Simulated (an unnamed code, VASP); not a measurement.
# MnHg: VASP beside the unnamed code

```
CELL_PARAMETERS angstrom
3.27020 0.00000 0.00000
0.00000 3.27020 0.00000
0.00000 0.00000 3.27020
ATOMIC_POSITIONS crystal
Mn 0.50000 0.50000 0.50000
Hg 0.00000 0.00000 0.00000
```

Change from the starting cell: volume scaled by 0.96.

Alike in both runs: task single point; functional PBE; k mesh 11 × 11 × 11; occupations fermi-dirac, width 0.08 eV; collinear spin.

|  | VASP | unnamed code |
| --- | --- | --- |
| version | VASP 6.6.1 | unnamed code |
| potentials or method | VASP PAW PBE potentials, release 64 (Mn_pv, Hg), cutoff 520 eV | all-electron LAPW, scalar-relativistic |

|  | VASP | unnamed code | unnamed code less VASP |
| --- | --- | --- | --- |
| pressure (GPa) | 4.3 | 3.7 | -0.57 |
| net moment per atom (μB) | 1.90 | 1.89 | -0.003 |
| size of the moment on the site where the two differ most (μB) | 3.73 | 3.82 | +0.092 |

Site moments also hang on the region over which each program counts them. The unnamed code ran all-electron here, and VASP with PAW potentials.

Spin-orbit coupling is off throughout.
